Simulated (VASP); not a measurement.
# Ti (P6_3/mmc) in VASP: further runs

Runs on Ti. Level: LDA. Tasks: single point.

All numbers are computed with VASP 6.6.1; they aren't measurements. Logs are shortened: lines on timing, memory, paths and dates and some standing lists are left out, and cuts for length are marked.

### 1 The cell of the first run

The structure is hexagonal, space group P6_3/mmc (No. 194). The conventional cell has a = 2.900 Å, b = 2.900 Å, c = 4.600 Å, α = 90.00°, β = 90.00°, γ = 120.00°. Within 3.7 Å of Ti (site symmetry -6m2) lie 12 Ti at 2.84 to 2.90 Å.

### 2 Single point, LDA

File INCAR:

```
PREC     = Accurate       # precision mode
ENCUT    = 500            # plane-wave cutoff, eV
EDIFF    = 1E-6           # SCF threshold, eV
ISMEAR   = 0              # smearing method
SIGMA    = 0.1            # smearing width, eV
LREAL    = F              # projectors in reciprocal space
LASPH    = T              # aspherical terms in the spheres
NELM     = 120            # most SCF steps
ALGO     = Normal         # electronic algorithm
ISIF     = 2              # what is computed and relaxed
LWAVE    = F              # write WAVECAR
LCHARG   = F              # write CHGCAR
NBANDS   = 19             # bands
GGA_COMPAT= F
```

File KPOINTS:

```
Automatic mesh
0
Gamma
  9 9 4
```

File POSCAR:

```
Ti
1.0
    2.9000000000      0.0000000000      0.0000000000
   -1.4500000000      2.5114737000      0.0000000000
    0.0000000000      0.0000000000      4.6000000000
Ti
2
Direct
    0.3333333000      0.6666667000      0.2500000000
    0.6666667000      0.3333333000      0.7500000000
```

Potentials or basis: VASP PAW LDA potentials, release 64 (Ti_sv).

Launch:

```
$ cat potpaw_LDA.64/Ti_sv/POTCAR > POTCAR
$ mpirun -np 1 vasp_std > vasp.out
```

OUTCAR:

```text
PREC = Accurate
   ENCUT = 500
   EDIFF = 1E-6
   ISMEAR = 0
   LREAL = F
   LASPH = T
   NELM = 120
   ISIF = 2

 ion  position               nearest neighbor table
   1  0.333  0.667  0.250-   2 2.84   2 2.84   2 2.84   2 2.84   2 2.84   2 2.84
   2  0.667  0.333  0.750-   1 2.84   1 2.84   1 2.84   1 2.84   1 2.84   1 2.84

  LATTYP: Found a hexagonal cell.
 ALAT       =     2.9000000000
 C/A-ratio  =     1.5862068966

  Lattice vectors:

 A1 = (   2.9000000000,   0.0000000000,   0.0000000000)
 A2 = (  -1.4500000000,   2.5114737000,   0.0000000000)
 A3 = (   0.0000000000,   0.0000000000,   4.6000000000)

Analysis of symmetry for initial positions (statically):
=====================================================================
 Subroutine PRICEL returns:
 Original cell was already a primitive cell.

 Routine SETGRP: Setting up the symmetry group for a
 hexagonal supercell.

 Subroutine GETGRP returns: Found 24 space group operations
 (whereof 12 operations were pure point group operations)
 out of a pool of 24 trial point group operations.

The static configuration has the point symmetry D_3d.
 The point group associated with its full space group is D_6h.

Analysis of symmetry for dynamics (positions and initial velocities):
=====================================================================
 Subroutine PRICEL returns:
 Original cell was already a primitive cell.

 Routine SETGRP: Setting up the symmetry group for a
 hexagonal supercell.

 Subroutine GETGRP returns: Found 24 space group operations
 (whereof 12 operations were pure point group operations)
 out of a pool of 24 trial point group operations.

The dynamic configuration has the point symmetry D_3d.
 The point group associated with its full space group is D_6h.

 Subroutine INISYM returns: Found 24 space group operations
 (whereof 12 operations are pure point group operations),
 and found     1 'primitive' translations

----------------------------------------------------------------------------------------

                                     Primitive cell

  volume of cell :      33.5031

  direct lattice vectors                    reciprocal lattice vectors
     2.900000000  0.000000000  0.000000000     0.344827586  0.199086297  0.000000000
    -1.450000000  2.511473700  0.000000000     0.000000000  0.398172595  0.000000000
     0.000000000  0.000000000  4.600000000     0.000000000  0.000000000  0.217391304

  length of vectors
     2.900000000  2.900000025  4.600000000     0.398172598  0.398172595  0.217391304

  position of ions in fractional coordinates (direct lattice)
     0.333333300  0.666666700  0.250000000
     0.666666700  0.333333300  0.750000000

  ion indices of the primitive-cell ions
   primitive index   ion index
                 1           1
                 2           2

----------------------------------------------------------------------------------------

 KPOINTS: Automatic mesh

Automatic generation of k-mesh.
 Grid dimensions read from file:
 generate k-points for:    9    9    4

 Generating k-lattice:

  Cartesian coordinates                     Fractional coordinates (reciprocal lattice)
     0.038314176  0.022120700  0.000000000     0.111111111  0.000000000  0.000000000
     0.000000000  0.044241399  0.000000000     0.000000000  0.111111111  0.000000000
     0.000000000  0.000000000  0.054347826     0.000000000  0.000000000  0.250000000

  Length of vectors
     0.044241400  0.044241399  0.054347826

  Shift w.r.t. Gamma in fractional coordinates (k-lattice)
     0.000000000  0.000000000  0.000000000

 Subroutine IBZKPT returns following result:
 ===========================================

 Found     36 irreducible k-points:

 Following reciprocal coordinates:
            Coordinates               Weight
  0.000000  0.000000  0.000000      1.000000
  0.111111 -0.000000  0.000000      6.000000
  0.222222  0.000000  0.000000      6.000000
  0.333333  0.000000  0.000000      6.000000
  0.444444  0.000000  0.000000      6.000000
  0.111111  0.111111  0.000000      6.000000
[... 16 lines left out ...]
  0.333333  0.222222  0.250000     24.000000
  0.333333  0.333333  0.250000      4.000000
 [... further k-points ...]
   k-points           NKPTS =     36   k-points in BZ     NKDIM =     36   number of bands    NBANDS=     19
   number of dos      NEDOS =    301   number of ions     NIONS =      2
   total plane-waves  NPLWV =  20736
   dimension x,y,z NGX =    24 NGY =   24 NGZ =   36
   dimension x,y,z NGXF=    48 NGYF=   48 NGZF=   72
   ions per type =               2
   NGX,Y,Z   is equivalent  to a cutoff of  13.76, 13.76, 13.01 a.u.
   NGXF,Y,Z  is equivalent  to a cutoff of  27.52, 27.52, 26.02 a.u.
 SYSTEM =  unknown system
   PREC   = accura    normal or accurate (medium, high low for compatibility)
   ISTART =      0    job   : 0-new  1-cont  2-samecut
   ICHARG =      2    charge: 1-file 2-atom 10-const
   ISPIN  =      1    spin polarized calculation?
   LNONCOLLINEAR =      F non collinear calculations
   LSORBIT =      F    spin-orbit coupling
   LASPH  =      T    aspherical Exc in radial PAW
   ENCUT  =  500.0 eV  36.75 Ry    6.06 a.u.   5.29  5.29  8.39*2*pi/ulx,y,z
   NELM   =    120;   NELMIN=  2; NELMDL= -5     # of ELM steps
   EDIFF  = 0.1E-05   stopping-criterion for ELM
   LREAL  =      F    real-space projection
   EDIFFG = 0.1E-04   stopping-criterion for IOM
   NSW    =      0    number of steps for IOM
   IBRION =     -1    ionic relax: 0-MD 1-quasi-New 2-CG
   NFREE  =      0    steps in history (QN), initial steepest desc. (CG)
   ISIF   =      2    stress and relaxation
   ISYM   =      2    0-nonsym 1-usesym 2-fastsym
   POTIM  = 0.5000    time-step for ionic-motion
   TEBEG  =    0.0;   TEEND  =   0.0 temperature during run
   PSTRESS=    0.0 pullay stress
   NELECT =      24.0000    total number of electrons
   NUPDOWN=      -1.0000    fix difference up-down
   EMIN   =  10.00;   EMAX   =-10.00  energy-range for DOS
   EFERMI =   0.00;   METHOD = LEGACY
   ISMEAR =     0;   SIGMA  =   0.10  broadening in eV -4-tet -1-fermi 0-gaus
   EFERMI_NEDOS =   21; number of points for ismear=-14 and -15
   IALGO  =     38    algorithm
   IMIX   =      4    mixing-type and parameters
     AMIX     =   0.40;   BMIX     =  1.00
     AMIX_MAG =   1.60;   BMIX_MAG =  1.00
  volume/ion in A,a.u.               =      16.75       113.04
  Fermi-wavevector in a.u.,A,eV,Ry     =   1.464818  2.768105 29.193921  2.145693
  Thomas-Fermi vector in A             =   2.580749
   LORBIT       =      0    0 simple, 1 ext, 2 COOP (PROOUT), +10 PAW based schemes
   GGA     = CA    functional components
   LHFCALC =     F    Hartree Fock is set to
   AEXX    =    0.0000 exact exchange contribution
   IVDW    =     0    specifies the selected vdW correction
   LEPSILON=     F    determine dielectric tensor
   LRPA    =     F    only Hartree local field effects (RPA)
 non-spin polarized calculation
 Gauss-broadening in eV      SIGMA  =   0.10
  energy-cutoff  :      500.00
  volume of cell :       33.50
 maximum number of plane-waves:       860
 NGX is ok and might be reduce to    24

 number of electron      23.9999999 magnetization

 Free energy of the ion-electron system (eV)
  ---------------------------------------------------
  ext. energy  EPLUGINS =         0.00000000
  ---------------------------------------------------
  free energy    TOTEN  =       -17.09418896 eV

  energy without entropy =      -17.08524131  energy(sigma->0) =      -17.08971514

 E-fermi :   8.4429     XC(G=0): -11.9590

 val. band max:        8.3666963706   @ k =   0.3333   0.2222   0.5000
 cond. band min:       8.4456894865   @ k =   0.2222   0.2222   0.5000
 fundamental gap:      0.0789931159
 Fermi energy:         8.4428633515

 k-point     1 :       0.0000    0.0000    0.0000
  band No.  band energies     occupation
      1     -47.6322      2.00000
      2     -47.4657      2.00000
      3     -24.6548      2.00000
      4     -23.9156      2.00000
      5     -23.9156      2.00000
      6     -23.8351      2.00000
[... 11 lines left out ...]
     18      10.1243      0.00000
     19      11.7380      0.00000

 k-point     2 :       0.1111   -0.0000    0.0000
  band No.  band energies     occupation
      1     -47.6176      2.00000
      2     -47.4600      2.00000
      3     -24.6236      2.00000
      4     -23.9794      2.00000
      5     -23.9366      2.00000
      6     -23.8665      2.00000
[... 11 lines left out ...]
     18       9.9902      0.00000
     19      11.8377      0.00000

 k-point     3 :       0.2222    0.0000    0.0000
  band No.  band energies     occupation
      1     -47.5791      2.00000
      2     -47.4466      2.00000
      3     -24.5382      2.00000
      4     -24.1426      2.00000
      5     -24.0276      2.00000
      6     -23.9874      2.00000
[... 11 lines left out ...]
     18      10.6081      0.00000
     19      12.0072      0.00000

 k-point     4 :       0.3333    0.0000    0.0000
  band No.  band energies     occupation
      1     -47.5310      2.00000
      2     -47.4353      2.00000
      3     -24.4214      2.00000
      4     -24.3300      2.00000
      5     -24.2016      2.00000
      6     -24.0421      2.00000
[... 11 lines left out ...]
     18      11.4166      0.00000
     19      12.1241      0.00000

 k-point     5 :       0.4444    0.0000    0.0000
  band No.  band energies     occupation
      1     -47.4940      2.00000
      2     -47.4334      2.00000
      3     -24.4525      2.00000
      4     -24.3177      2.00000
      5     -24.3111      2.00000
      6     -24.0766      2.00000
[... 11 lines left out ...]
     18      12.1753      0.00000
     19      12.5518      0.00000
[... 334 lines left out ...]
      2     -47.4416      2.00000
      3     -24.5186      2.00000
      4     -24.4092      2.00000
      5     -24.1820      2.00000
      6     -24.0628      2.00000
[... 11 lines left out ...]
     18      12.1438      0.00000
     19      12.9365      0.00000

 k-point    22 :       0.2222    0.2222    0.2500
  band No.  band energies     occupation
      1     -47.4964      2.00000
      2     -47.4437      2.00000
      3     -24.4415      2.00000
      4     -24.3536      2.00000
      5     -24.1397      2.00000
      6     -24.1291      2.00000
[... 11 lines left out ...]
     18      12.0055      0.00000
     19      12.6284      0.00000

 k-point    23 :       0.3333    0.2222    0.2500
  band No.  band energies     occupation
      1     -47.4683      2.00000
      2     -47.4418      2.00000
      3     -24.4482      2.00000
      4     -24.3818      2.00000
      5     -24.2322      2.00000
      6     -24.1029      2.00000
[... 11 lines left out ...]
     18      12.1161      0.00000
     19      13.7351      0.00000

 k-point    24 :       0.3333    0.3333    0.2500
  band No.  band energies     occupation
      1     -47.4498      2.00000
      2     -47.4498      2.00000
      3     -24.3728      2.00000
      4     -24.3728      2.00000
      5     -24.3261      2.00000
      6     -24.1384      2.00000
[... 11 lines left out ...]
     18      11.7296      0.00000
     19      15.3229      0.00000

 [... further k-points ...]

------------------------ aborting loop because EDIFF is reached ----------------------------------------

  FORCE on cell =-STRESS in cart. coord.  units (eV):
  Direction    XX          YY          ZZ          XY          YZ          ZX
  --------------------------------------------------------------------------------------
  -------------------------------------------------------------------------------------
  Total       -0.9432970     -0.9432970     -1.1654987      0.0000000     -0.0000000      0.0000000
  in kB      -45.1101792    -45.1101803    -55.7362725      0.0000000     -0.0000000      0.0000000
  external PRESSURE =     -48.6522107 kB  Pullay stress =       0.0000000 kB

 VOLUME and BASIS-vectors are now :
 -----------------------------------------------------------------------------
  energy-cutoff  :      500.00
  volume of cell :       33.50
      direct lattice vectors                 reciprocal lattice vectors
     2.900000000  0.000000000  0.000000000     0.344827586  0.199086297  0.000000000
    -1.450000000  2.511473700  0.000000000     0.000000000  0.398172595  0.000000000
     0.000000000  0.000000000  4.600000000     0.000000000  0.000000000  0.217391304

 POSITION                                       TOTAL-FORCE (eV/Angst)
 -----------------------------------------------------------------------------------
     -0.00000      1.67432      1.15000         0.000000      0.000000      0.000000
      1.45000      0.83716      3.45000        -0.000000     -0.000000      0.000000
 -----------------------------------------------------------------------------------
    total drift:                               -0.000091      0.000053     -0.000002

  FREE ENERGIE OF THE ION-ELECTRON SYSTEM (eV)
  ---------------------------------------------------
  free  energy   TOTEN  =       -17.0941889591 eV

  energy  without entropy=      -17.0852413138  energy(sigma->0) =      -17.08971514
```

It used 18 s of CPU time on 1 thread of Intel(R) Xeon(R) Processor (Emerald Rapids), on a shared host.

Results:

```
Free energy            : -17.0942 eV
Pressure               : -4.9 GPa
Band gap on the k mesh : zero (bands 12 and 13 overlap by 0.93 eV)
```

Stress tensor (GPa, compression positive):
```
-4.51  0.00  0.00
 0.00 -4.51  0.00
 0.00  0.00 -5.57
```

Caveat: the cell stands under tension.

### 3 Single point, LDA

This run uses another cell than the first one, of 16.10 Å³/atom.

File INCAR:

```
SYSTEM = Ti
PREC = Accurate ; ENCUT = 500
EDIFF = 1E-6 ; ISMEAR = 0
SIGMA = 0.1 ; LREAL = .FALSE.
LASPH = .TRUE. ; NELM = 120
ALGO = Normal ; ISIF = 2
LWAVE = .FALSE. ; LCHARG = .FALSE.
GGA = CA ; NBANDS = 19
GGA_COMPAT = .FALSE.
```

File KPOINTS:

```
regular mesh
0
G
  18 18 10
  0 0 0
```

File POSCAR:

```
Ti
1.0
    2.8637660608      0.0000000000      0.0000000000
   -1.4318830304      2.4800941592      0.0000000000
    0.0000000000      0.0000000000      4.5350467408
Ti
2
Direct
    0.3333333333      0.6666666667      0.2500000000
    0.6666666667      0.3333333333      0.7500000000
```

Potentials or basis: VASP PAW LDA potentials, release 64 (Ti_sv).

Launch:

```
$ cat potpaw_LDA.64/Ti_sv/POTCAR > POTCAR
$ mpirun -np 1 vasp_std > vasp.out
```

Run time: 97 s. Hardware: 1 thread of Intel Xeon 8481C, shared host; peak memory 0.22 GiB.

Results (log left out):

```
Free energy            : -17.1047 eV
Pressure               : -0.1 GPa
Band gap on the k mesh : zero (bands 12 and 13 overlap by 1.15 eV)
```

Levels at points of the mesh, in eV from the Fermi level:
```
           k point  band 8  band 9  band 10  band 11  band 12  band 13  band 14  band 15  band 16  band 17
(0.00, 0.00, 0.00)  -32.17   -6.29    -2.87     0.78     0.78     0.92     1.11     1.33     1.33     1.71
(0.50, 0.00, 0.00)  -32.26   -2.42    -2.40    -2.06    -0.47     0.44     0.68     1.27     3.65     3.89
(0.00, 0.00, 0.50)  -32.23   -4.34    -4.34     0.08     0.08     0.67     0.67     0.67     0.67     3.03
(0.50, 0.00, 0.50)  -32.37   -2.75    -2.75    -0.92    -0.92     1.61     1.61     1.83     1.83     3.80
```

The gap in the log of VASP goes by the Fermi energy; the results here count the filled bands.